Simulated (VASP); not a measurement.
Set up this calculation in VASP 6.6.1, as the native input.

```yaml
Task: relaxation of the atoms
Functional: PBE
Potentials_or_basis: VASP PAW PBE potentials, release 64 (W_sv, S)
Cutoff: 520 eV
k_mesh: 9 × 9 × 1
Occupations: gaussian, width 0.1 eV
Spin: no spin polarisation
Dipole_correction: yes
Atoms_held_fixed_from_0: "[0, 1, 2]"
Further_INCAR_settings: ALGO = Normal; EDIFF = 1e-06; IBRION = 2; EDIFFG = -0.025; NSW = 36
Atoms_held_along_some_axes_from_0: atom 3 along a and b
```

The structure of W3S lies in POSCAR:

```
W3S
1.0
    2.8547213223      0.0000000000      0.0000000000
    0.0000000000      2.8547213223      0.0000000000
    0.0000000000      0.0000000000     19.4446428902
W S
3 1
Selective dynamics
Direct
    0.5000000000      0.5000000000      0.2057121863  F F F
    0.0000000000      0.0000000000      0.3071173012  F F F
    0.5000000000      0.5000000000      0.4085774645  F F F
    0.5000000000      1.0000000000      0.4993031073  F F T
```

The input as run:

INCAR

```
PREC     = Accurate       # precision mode
ENCUT    = 520            # plane-wave cutoff, eV
EDIFF    = 1E-6           # SCF threshold, eV
ISMEAR   = 0              # smearing method
SIGMA    = 0.1            # smearing width, eV
LREAL    = False          # projectors in reciprocal space
LASPH    = True           # aspherical terms in the spheres
NELM     = 100            # most SCF steps
ALGO     = Normal         # electronic algorithm
ISIF     = 2              # what is computed and relaxed
LWAVE    = False          # write WAVECAR
LCHARG   = False          # write CHGCAR
LDIPOL   = True         
IDIPOL   = 3            
DIPOL    = 0.5 0.5 0.355
GGA      = PE             # functional
IBRION   = 2              # ionic algorithm
NSW      = 36             # ionic steps
EDIFFG   = -0.025         # ionic threshold
```

KPOINTS

```
regular mesh
0
Gamma
  9 9 1
```

Potentials or basis: VASP PAW PBE potentials, release 64 (W_sv, S).

The run is started by

```console
$ cat potpaw_PBE.64/W_sv/POTCAR potpaw_PBE.64/S/POTCAR > POTCAR
$ mpirun -np 1 vasp_std > vasp.out
```

It gave:

| Item | Value |
| --- | --- |
| Energy gained by relaxing | 21.6 meV/atom |
| Ionic steps | 3 |
| Band gap on the k mesh | zero (bands 24 and 25 overlap by 1.35 eV) |

Caveat: spin-orbit coupling is left out, which moves the levels of the heavy elements.

Wall time 7.6 min on 1 thread of Intel(R) Xeon(R) Platinum 8259CL CPU @ 2.50GHz (Skylake/Cascade Lake), on a shared host, peak memory 0.34 GiB.
